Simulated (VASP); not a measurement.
A run of VASP 6.6.1 is set up as follows.

Contents of INCAR:

```
  PREC = Accurate
  ENCUT = 600
  EDIFF = 1E-7
  ISMEAR = 0
  SIGMA = 0.2
  LREAL = F
  LASPH = T
  NELM = 120
  ALGO = Normal
  ISIF = 3
  LWAVE = F
  LCHARG = F
  GGA = PE
  IBRION = 2
  NSW = 36
  EDIFFG = -0.08
  GGA_COMPAT = F
  NELMIN = 4
```

KPOINTS

```
regular mesh
0
Gamma
  9 9 5
```

POSCAR

```
B2N
1.0
    2.5500000000      0.0000000000      0.0000000000
   -1.2750000000      2.2083647800      0.0000000000
    0.0000000000      0.0000000000      4.3700000000
B N
2 1
Direct
    0.6666666700      0.3333333300      0.5000000000
    0.3333333300      0.6666666700      0.0000000000
    0.0000000000      0.0000000000      0.5000000000
```

Potentials or basis: VASP PAW PBE potentials, release 64 (B, N).

Run with:

```console
$ cat potpaw_PBE.64/B/POTCAR potpaw_PBE.64/N/POTCAR > POTCAR
$ mpirun -np 1 vasp_std > vasp.out
```

Problem. Estimate the relaxed cell.

Solution. a = 2.440 Å, b = 2.440 Å, c = 6.026 Å, α = 90.00°, β = 90.00°, γ = 120.00°.

Problem. What does it give for the band gap on the k mesh?

Solution. Zero (an odd number of electrons rules out a gap without spin polarisation).

Problem. Estimate the space group after relaxing (to 0.1 Å).

Solution. P-6m2 (No. 187).

Problem. Predict the relaxed volume.

Solution. 10.36 Å³/atom.

Step by step:
```
step  energy change (eV)  largest force (eV/Å)  pressure (GPa)  volume (Å³)
   1              0.0000                0.0000           -2.57        24.61
   2             -0.4107                0.0000           19.44        24.01
   3             -0.4094                0.0000           25.39        23.85
   4             -0.6860                0.0000           15.97        25.98
   5             -0.9325                0.0000            2.16        30.86
   6             -0.9327                0.0000            1.84        31.00
   7             -0.9346                0.0000           -0.79        31.12
   8             -0.9353                0.0000            0.13        31.08
```

Caveat: the volume moved by over 15 % at a fixed basis, so the end points are rough; this functional lacks dispersion, which binds layers or chains, so the pressure and a relaxed spacing across them are unreliable; an odd number of electrons without spin polarisation forces a metal; a magnetic or distorted state may lie lower.

Time and hardware: the PBE cell relaxation behind this (3 atoms in its input) took 41 s of wall time on one MPI rank of Intel Xeon (Emerald Rapids). The host was shared with other jobs.
